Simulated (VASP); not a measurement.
# Si4C3 (P1) in VASP: a series of runs

Runs on Si4C3. Level: HSE06. Tasks: single point.

Everything below comes from runs of VASP 6.6.1. Logs are shortened: lines on timing, memory, paths and dates and some standing lists are left out, and cuts for length are marked.

## (1) The cell of the first run

The typed cell holds 7 atoms: a = 4.360 Å, b = 4.360 Å, c = 4.360 Å, α = 90.00°, β = 90.00°, γ = 90.00°.

## (2) Single point, HSE06

POSCAR

```
Si4C3
1.0
    4.3600000000      0.0000000000      0.0000000000
    0.0000000000      4.3600000000      0.0000000000
    0.0000000000      0.0000000000      4.3600000000
Si C
4 3
Direct
    0.9973590000      0.0038560000      0.9874800000
    0.0060650000      0.5021360000      0.4975110000
    0.5061400000      0.0141010000      0.5130130000
    0.5141400000      0.5157040000      0.0037810000
    0.2500100000      0.2475510000      0.2584610000
    0.2453710000      0.7500110000      0.7373220000
    0.7534970000      0.2620720000      0.7499290000
```

INCAR.step1

```
PREC = Accurate
ENCUT = 520
EDIFF = 1E-5
ISMEAR = 0
SIGMA = 0.01
LREAL = False
LASPH = True
NELM = 120
ALGO = Normal
ISIF = 2
LWAVE = True
GGA = PE
NBANDS = 23
GGA_COMPAT = False
```

INCAR.step2

```
PREC = Accurate
ENCUT = 520
EDIFF = 1E-6
ISMEAR = 0
SIGMA = 0.01
LREAL = False
LASPH = True
NELM = 120
ALGO = Normal
ISIF = 2
LWAVE = False
LCHARG = True
GGA = PE
LHFCALC = True
HFSCREEN = 0.2079
PRECFOCK = Normal
LELF = True
LVHAR = True
ISTART = 1
NBANDS = 23
GGA_COMPAT = False
```

KPOINTS

```
Automatic mesh
0
Gamma
  2 2 2
```

Potentials or basis: VASP PAW PBE potentials, release 64 (Si, C).

The run is started by

```console
> cat potpaw_PBE.64/Si/POTCAR potpaw_PBE.64/C/POTCAR > POTCAR
> cp INCAR.step1 INCAR
> mpirun -np 1 vasp_std > vasp.out
> cp INCAR.step2 INCAR
> mpirun -np 1 vasp_std > vasp.out
```

OUTCAR:

```text
PREC = Accurate
   ENCUT = 520
   EDIFF = 1E-6
   ISMEAR = 0
   LREAL = False
   LASPH = True
   NELM = 120
   ISIF = 2
   GGA = PE
   LHFCALC = True
   HFSCREEN = 0.2079
   PRECFOCK = Normal
   ISTART = 1

 ion  position               nearest neighbor table
   1  0.997  0.004  0.987-   7 1.86   6 1.89   5 1.93   3 2.98   4 3.00   3 3.03   2 3.05   2 3.06
                             4 3.07   4 3.10   2 3.11   2 3.12   3 3.14
   2  0.006  0.502  0.498-   6 1.83   5 1.86   7 1.88   4 3.04   3 3.05   1 3.05   3 3.05   1 3.06
                             4 3.08   4 3.09   1 3.11   1 3.12   3 3.12   3 3.12   4 3.13
   3  0.506  0.014  0.513-   7 1.84   5 1.87   6 1.89   1 2.98   1 3.03   2 3.05   2 3.05   4 3.05
                             4 3.06   4 3.11   4 3.12   2 3.12   2 3.12   1 3.14
   4  0.514  0.516  0.004-   7 1.88   6 1.94   5 1.98   1 3.00   2 3.04   3 3.05   3 3.06   1 3.07
                             2 3.08   2 3.09   1 3.10   3 3.11   3 3.12   2 3.13
   5  0.250  0.248  0.258-   2 1.86   3 1.87   1 1.93   4 1.98
   6  0.245  0.750  0.737-   2 1.83   3 1.89   1 1.89   4 1.94
   7  0.753  0.262  0.750-   3 1.84   1 1.86   2 1.88   4 1.88

  LATTYP: Found a simple cubic cell.
 ALAT       =     4.3600000000

  Lattice vectors:

 A1 = (   4.3600000000,   0.0000000000,   0.0000000000)
 A2 = (   0.0000000000,   4.3600000000,   0.0000000000)
 A3 = (   0.0000000000,   0.0000000000,   4.3600000000)

Analysis of symmetry for initial positions (statically):
=====================================================================
 Subroutine PRICEL returns:
 Original cell was already a primitive cell.

 Routine SETGRP: Setting up the symmetry group for a
 simple cubic supercell.

 Subroutine GETGRP returns: Found  1 space group operations
 (whereof  1 operations were pure point group operations)
 out of a pool of 48 trial point group operations.

The static configuration has the point symmetry C_1 .

Analysis of symmetry for dynamics (positions and initial velocities):
=====================================================================
 Subroutine PRICEL returns:
 Original cell was already a primitive cell.

 Routine SETGRP: Setting up the symmetry group for a
 simple cubic supercell.

 Subroutine GETGRP returns: Found  1 space group operations
 (whereof  1 operations were pure point group operations)
 out of a pool of 48 trial point group operations.

The dynamic configuration has the point symmetry C_1 .

 Subroutine INISYM returns: Found  1 space group operations
 (whereof  1 operations are pure point group operations),
 and found     1 'primitive' translations

----------------------------------------------------------------------------------------

                                     Primitive cell

  volume of cell :      82.8819

  direct lattice vectors                    reciprocal lattice vectors
     4.360000000  0.000000000  0.000000000     0.229357798  0.000000000  0.000000000
     0.000000000  4.360000000  0.000000000     0.000000000  0.229357798  0.000000000
     0.000000000  0.000000000  4.360000000     0.000000000  0.000000000  0.229357798

  length of vectors
     4.360000000  4.360000000  4.360000000     0.229357798  0.229357798  0.229357798

  position of ions in fractional coordinates (direct lattice)
     0.997359000  0.003856000  0.987480000
     0.006065000  0.502136000  0.497511000
     0.506140000  0.014101000  0.513013000
     0.514140000  0.515704000  0.003781000
     0.250010000  0.247551000  0.258461000
     0.245371000  0.750011000  0.737322000
     0.753497000  0.262072000  0.749929000

  ion indices of the primitive-cell ions
   primitive index   ion index
                 1           1
                 2           2
                 3           3
                 4           4
                 5           5
                 6           6
                 7           7

----------------------------------------------------------------------------------------

 KPOINTS: Automatic mesh

Automatic generation of k-mesh.
 Grid dimensions read from file:
 generate k-points for:    2    2    2

 Generating k-lattice:

  Cartesian coordinates                     Fractional coordinates (reciprocal lattice)
     0.114678899  0.000000000  0.000000000     0.500000000  0.000000000  0.000000000
     0.000000000  0.114678899  0.000000000     0.000000000  0.500000000  0.000000000
     0.000000000  0.000000000  0.114678899     0.000000000  0.000000000  0.500000000

  Length of vectors
     0.114678899  0.114678899  0.114678899

  Shift w.r.t. Gamma in fractional coordinates (k-lattice)
     0.000000000  0.000000000  0.000000000

 Subroutine IBZKPT returns following result:
 ===========================================

 Found      8 irreducible k-points:

 Following reciprocal coordinates:
            Coordinates               Weight
  0.000000  0.000000  0.000000      1.000000
  0.500000  0.000000  0.000000      1.000000
  0.000000  0.500000  0.000000      1.000000
  0.000000  0.000000  0.500000      1.000000
  0.500000  0.500000  0.000000      1.000000
  0.000000  0.500000  0.500000      1.000000
  0.500000  0.000000  0.500000      1.000000
  0.500000  0.500000  0.500000      1.000000
   k-points           NKPTS =      8   k-points in BZ     NKDIM =      8   number of bands    NBANDS=     23
   number of dos      NEDOS =    301   number of ions     NIONS =      7
   total plane-waves  NPLWV =  32768
   dimension x,y,z NGX =    32 NGY =   32 NGZ =   32
   dimension x,y,z NGXF=    64 NGYF=   64 NGZF=   64
   ions per type =               4   3
   NGX,Y,Z   is equivalent  to a cutoff of  12.20, 12.20, 12.20 a.u.
   NGXF,Y,Z  is equivalent  to a cutoff of  24.40, 24.40, 24.40 a.u.
 SYSTEM =  unknown system
   PREC   = accura    normal or accurate (medium, high low for compatibility)
   ISTART =      1    job   : 0-new  1-cont  2-samecut
   ICHARG =      0    charge: 1-file 2-atom 10-const
   ISPIN  =      1    spin polarized calculation?
   LNONCOLLINEAR =      F non collinear calculations
   LSORBIT =      F    spin-orbit coupling
   LASPH  =      T    aspherical Exc in radial PAW
   ENCUT  =  520.0 eV  38.22 Ry    6.18 a.u.   8.11  8.11  8.11*2*pi/ulx,y,z
   NELM   =    120;   NELMIN=  2; NELMDL=  0     # of ELM steps
   EDIFF  = 0.1E-05   stopping-criterion for ELM
   LREAL  =      F    real-space projection
   EDIFFG = 0.1E-04   stopping-criterion for IOM
   NSW    =      0    number of steps for IOM
   IBRION =     -1    ionic relax: 0-MD 1-quasi-New 2-CG
   NFREE  =      0    steps in history (QN), initial steepest desc. (CG)
   ISIF   =      2    stress and relaxation
   ISYM   =      3    0-nonsym 1-usesym 2-fastsym
   POTIM  = 0.5000    time-step for ionic-motion
   TEBEG  =    0.0;   TEEND  =   0.0 temperature during run
   PSTRESS=    0.0 pullay stress
   NELECT =      28.0000    total number of electrons
   NUPDOWN=      -1.0000    fix difference up-down
   EMIN   =  10.00;   EMAX   =-10.00  energy-range for DOS
   EFERMI =   0.00;   METHOD = LEGACY
   ISMEAR =     0;   SIGMA  =   0.01  broadening in eV -4-tet -1-fermi 0-gaus
   EFERMI_NEDOS =   21; number of points for ismear=-14 and -15
   IALGO  =     38    algorithm
   IMIX   =      1    mixing-type and parameters
     AMIX     =   0.40;   BMIX     =  1.00
     AMIX_MAG =   1.60;   BMIX_MAG =  1.00
  volume/ion in A,a.u.               =      11.84        79.90
  Fermi-wavevector in a.u.,A,eV,Ry     =   1.140182  2.154632 17.687792  1.300016
  Thomas-Fermi vector in A             =   2.276885
   LORBIT       =      0    0 simple, 1 ext, 2 COOP (PROOUT), +10 PAW based schemes
   GGA     = PE    functional components
   LHFCALC =     T    Hartree Fock is set to
   PRECFOCK=normal    Normal, Fast or Accurate (Low or Medium for compatibility)
   ENCUT4O =  -1.0   cutoff for four orbital integrals eV
   NKREDX  =     1    reduce k-point grid by
   NKREDY  =     1    reduce k-point grid by
   NKREDZ  =     1    reduce k-point grid by
   AEXX    =    0.2500 exact exchange contribution
   HFSCREEN=    0.2079 screening length (either q_TF or 0.3 A-1)
   HFSCREENC=   0.2079 screening length for correlation (either q_TF or 0.3 A-1)
   ENCUTFOCK=  -1.0 apply spherical cutoff to Coloumb kernel
   IVDW    =     0    specifies the selected vdW correction
   LEPSILON=     F    determine dielectric tensor
   LRPA    =     F    only Hartree local field effects (RPA)
 non-spin polarized calculation
 Gauss-broadening in eV      SIGMA  =   0.01
  energy-cutoff  :      520.00
  volume of cell :       82.88
 maximum number of plane-waves:      2272
  NGX = 28; NGY = 28; NGZ = 28

 number of electron      28.0000002 magnetization

 Free energy of the ion-electron system (eV)
  ---------------------------------------------------
  ext. energy  EPLUGINS =         0.00000000
  ---------------------------------------------------
  free energy    TOTEN  =       -55.18007997 eV

  energy without entropy =      -55.18007997  energy(sigma->0) =      -55.18007997

 E-fermi :   9.1874     XC(G=0):  -9.0849

 val. band max:        9.1202142004   @ k =   0.0000   0.0000   0.0000
 cond. band min:       9.7095411997   @ k =   0.5000   0.0000   0.0000
 fundamental gap:      0.5893269993
 Fermi energy:         9.1873786332

 k-point     1 :       0.0000    0.0000    0.0000
  band No.  band energies     occupation
      1      -9.7737      2.00000
      2      -5.1979      2.00000
      3      -4.8777      2.00000
      4      -1.4224      2.00000
      5      -1.2724      2.00000
      6      -1.1864      2.00000
[... 15 lines left out ...]
     22      13.1540      0.00000
     23      15.7028      0.00000

 k-point     2 :       0.5000    0.0000    0.0000
  band No.  band energies     occupation
      1      -8.4303      2.00000
      2      -7.7827      2.00000
      3      -4.6629      2.00000
      4      -0.6109      2.00000
      5      -0.4072      2.00000
      6      -0.0681      2.00000
[... 15 lines left out ...]
     22      16.7269      0.00000
     23      17.5702      0.00000
[... 128 lines left out ...]
     22      16.8663      0.00000
     23      17.1676      0.00000

 k-point     8 :       0.5000    0.5000    0.5000
  band No.  band energies     occupation
      1      -6.8555      2.00000
      2      -6.5635      2.00000
      3      -6.2740      2.00000
      4      -3.0309      2.00000
      5      -2.0895      2.00000
      6      -1.7835      2.00000
[... 15 lines left out ...]
     22      15.3944      0.00000
     23      15.7155      0.00000

------------------------ aborting loop because EDIFF is reached ----------------------------------------

  FORCE on cell =-STRESS in cart. coord.  units (eV):
  Direction    XX          YY          ZZ          XY          YZ          ZX
  --------------------------------------------------------------------------------------
  -------------------------------------------------------------------------------------
  Total       -3.8214418     -2.9652779     -2.6116342     -0.9477946      0.7628243     -0.1340051
  in kB      -73.8717466    -57.3213634    -50.4851279    -18.3216812     14.7460477     -2.5904328
  external PRESSURE =     -60.5594126 kB  Pullay stress =       0.0000000 kB

 VOLUME and BASIS-vectors are now :
 -----------------------------------------------------------------------------
  energy-cutoff  :      520.00
  volume of cell :       82.88
      direct lattice vectors                 reciprocal lattice vectors
     4.360000000  0.000000000  0.000000000     0.229357798  0.000000000  0.000000000
     0.000000000  4.360000000  0.000000000     0.000000000  0.229357798  0.000000000
     0.000000000  0.000000000  4.360000000     0.000000000  0.000000000  0.229357798

 POSITION                                       TOTAL-FORCE (eV/Angst)
 -----------------------------------------------------------------------------------
      4.34849      0.01681      4.30541         0.662459     -0.156576      1.144471
      0.02644      2.18931      2.16915        -0.432144     -0.032193     -0.648744
      2.20677      0.06148      2.23674        -0.639253     -0.663490     -0.896897
      2.24165      2.24847      0.01649        -0.887585     -0.073165      0.738842
      1.09004      1.07932      1.12689         0.376465      0.198056     -1.553246
      1.06982      3.27005      3.21472         0.877977      0.653482      1.030624
      3.28525      1.14263      3.26969         0.042081      0.073887      0.184951
 -----------------------------------------------------------------------------------
    total drift:                               -0.000021      0.000092     -0.000066

  FREE ENERGIE OF THE ION-ELECTRON SYSTEM (eV)
  ---------------------------------------------------
  free  energy   TOTEN  =       -55.1800799722 eV

  energy  without entropy=      -55.1800799722  energy(sigma->0) =      -55.18007997
```

Run time: 6.6 min. Hardware: 1 thread of Intel Xeon 8481C, shared host; peak memory 0.29 GiB.

Results:

```yaml
Free_energy: -55.1801 eV
Pressure: -6.1 GPa
Largest_force: 1.610 eV/Å
Band_gap_on_the_k_mesh: zero (bands 14 and 15 overlap by 2.53 eV)
```

Forces in eV/Å, atoms in the order of the input:
```
Si   0.662 -0.157  1.144
Si  -0.432 -0.032 -0.649
Si  -0.639 -0.663 -0.897
Si  -0.888 -0.073  0.739
C    0.376  0.198 -1.553
C    0.878  0.653  1.031
C    0.042  0.074  0.185
```

Stress tensor (GPa, compression positive):
```
-7.39 -1.83 -0.26
-1.83 -5.73  1.47
-0.26  1.47 -5.05
```

Levels at points of the mesh, in eV from the Fermi level:
```csv
k point,band 10,band 11,band 12,band 13,band 14,band 15,band 16,band 17,band 18,band 19
"(0.00, 0.00, 0.00)",-5.92,-4.60,-4.48,-4.26,-0.52,-0.07,1.06,2.20,2.26,2.53
"(0.50, 0.00, 0.00)",-7.28,-4.67,-4.41,-2.85,-2.16,0.52,0.68,2.81,3.35,3.91
"(0.00, 0.50, 0.00)",-7.03,-4.77,-4.65,-2.86,-2.39,0.56,0.85,2.71,3.34,4.01
"(0.00, 0.00, 0.50)",-6.90,-5.02,-4.82,-2.92,-2.60,0.71,0.90,2.62,3.36,4.20
"(0.50, 0.50, 0.00)",-6.81,-4.25,-4.15,-3.96,-2.15,0.99,1.34,4.37,4.71,4.90
"(0.00, 0.50, 0.50)",-6.91,-4.06,-3.96,-3.53,-1.90,0.74,1.01,4.64,4.69,4.90
"(0.50, 0.00, 0.50)",-6.77,-4.13,-4.05,-3.77,-2.01,0.79,1.28,4.55,4.79,4.86
"(0.50, 0.50, 0.50)",-3.94,-3.80,-3.75,-3.36,2.47,2.69,2.88,4.20,4.31,4.32
```

Caveat: the k points lie up to 0.72 Å⁻¹ apart, too coarse for converged energies and pressures of a metal; the PAW data sets were made with another functional, which shifts forces and pressure a little.

## (3) Single point, HSE06

POSCAR is that of step 2.

INCAR.step1

```
SYSTEM = Si4C3
ALGO = Normal
EDIFF = 1E-5
ENCUT = 520
GGA = PE
GGA_COMPAT = .False.
ISIF = 2
ISMEAR = -1
LASPH = .True.
LCHARG = .False.
LREAL = .False.
LWAVE = .True.
NBANDS = 23
NELM = 120
PREC = Accurate
SIGMA = 0.01
```

INCAR.step2

```
SYSTEM = Si4C3
ALGO = Normal
EDIFF = 1E-6
ENCUT = 520
GGA = PE
GGA_COMPAT = .False.
HFSCREEN = 0.2079
ISIF = 2
ISMEAR = -1
ISTART = 1
LASPH = .True.
LCHARG = .False.
LHFCALC = .True.
LREAL = .False.
LWAVE = .False.
NBANDS = 23
NELM = 120
PREC = Accurate
PRECFOCK = Normal
SIGMA = 0.01
```

KPOINTS

```
k-points
0
Gamma
  2 2 2
  0 0 0
```

Potentials or basis: VASP PAW PBE potentials, release 64 (Si, C).

The run is started by

```console
> cat potpaw_PBE.64/Si/POTCAR potpaw_PBE.64/C/POTCAR > POTCAR
> cp INCAR.step1 INCAR
> mpirun -np 1 vasp_std > vasp.out
> cp INCAR.step2 INCAR
> mpirun -np 1 vasp_std > vasp.out
```

Wall time 3.2 min (1 thread of Intel Xeon 8481C, shared host); peak memory 0.29 GiB.

Results (log left out):

| Quantity | Value |
| --- | --- |
| Free energy | -55.1801 eV |
| Pressure | -6.1 GPa |
| Largest force | 1.610 eV/Å |
| Band gap on the k mesh | zero (bands 14 and 15 overlap by 2.53 eV) |

Forces on the atoms (eV/Å):
```
Si   0.662 -0.157  1.144
Si  -0.432 -0.032 -0.649
Si  -0.639 -0.663 -0.897
Si  -0.888 -0.073  0.739
C    0.376  0.198 -1.553
C    0.878  0.653  1.031
C    0.042  0.074  0.185
```

Stress tensor (GPa, compression positive):
```
-7.39 -1.83 -0.26
-1.83 -5.73  1.47
-0.26  1.47 -5.05
```

Levels at points of the mesh, in eV from the Fermi level:
```
           k point  band 12  band 13  band 14  band 15  band 16  band 17
(0.00, 0.00, 0.00)    -4.67    -4.44    -0.71    -0.25     0.88     2.01
(0.50, 0.00, 0.00)    -4.59    -3.03    -2.34     0.34     0.50     2.63
(0.00, 0.50, 0.00)    -4.83    -3.04    -2.57     0.38     0.67     2.52
(0.00, 0.00, 0.50)    -5.00    -3.10    -2.78     0.52     0.71     2.44
(0.50, 0.50, 0.00)    -4.33    -4.15    -2.34     0.81     1.15     4.19
(0.00, 0.50, 0.50)    -4.14    -3.72    -2.08     0.55     0.83     4.46
(0.50, 0.00, 0.50)    -4.24    -3.95    -2.19     0.61     1.10     4.36
(0.50, 0.50, 0.50)    -3.94    -3.54     2.28     2.51     2.70     4.02
```

Caveat: the k points lie up to 0.72 Å⁻¹ apart, too coarse for converged energies and pressures of a metal; the PAW data sets were made with another functional, which shifts forces and pressure a little.

The gap in the log of VASP goes by the Fermi energy; the results here count the filled bands.